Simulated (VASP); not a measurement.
Wanted: the native input for a VASP 6.6.1 run.

| Item | Value |
| --- | --- |
| Task | single point |
| Functional | PBE |
| Potentials or basis | VASP PAW PBE potentials, release 64 (Ba_sv, Te) |
| Cutoff | 520 eV |
| k mesh | 6 × 6 × 6 |
| Occupations | fermi-dirac, width 0.02 eV |
| Spin | no spin polarisation |
| Dipole correction | no |
| Further INCAR settings | ALGO = Normal; EDIFF = 1e-06; NBANDS = 15 |

The structure of BaTe lies in POSCAR:

```
BaTe
1.0
    0.0000000000      3.7432703285      3.4777293762
    3.7432703285      0.0000000000      3.4777293762
    3.7432703285      3.7432703285      0.0000000000
Ba Te
1 1
Direct
    0.0000000000      0.0000000000      0.0000000000
    0.5000000000      0.5000000000      0.5000000000
```

This cell differs from its parent crystal: epitaxial xy strain +6.0%.

These files were run (other wordings do the same):

INCAR

```
PREC     = Accurate       # precision mode
ENCUT    = 520            # plane-wave cutoff, eV
EDIFF    = 1E-6           # SCF threshold, eV
ISMEAR   = -1             # smearing method
SIGMA    = 0.02           # smearing width, eV
LREAL    = False          # projectors in reciprocal space
LASPH    = True           # aspherical terms in the spheres
NELM     = 80             # most SCF steps
ALGO     = Normal         # electronic algorithm
ISIF     = 2              # what is computed and relaxed
LWAVE    = False          # write WAVECAR
LCHARG   = False          # write CHGCAR
GGA      = PE             # functional
NBANDS   = 15             # bands
```

KPOINTS

```
regular mesh
0
Gamma
  6 6 6
```

Potentials or basis: VASP PAW PBE potentials, release 64 (Ba_sv, Te).

The run is started by

```bash
$ cat potpaw_PBE.64/Ba_sv/POTCAR potpaw_PBE.64/Te/POTCAR > POTCAR
$ mpirun -np 1 vasp_std > vasp.out
```

It gave:

```
Pressure               : -1.7 GPa
Band gap on the k mesh : 1.67 eV (least direct gap 2.04 eV)
```

Caveat: the cell differs from its parent crystal (epitaxial xy strain +6.0%); spin-orbit coupling is left out, which moves the levels of the heavy elements.

Wall time 27 s on 1 thread of AMD EPYC 9R14 (Zen 4), on a shared host, peak memory 0.22 GiB.
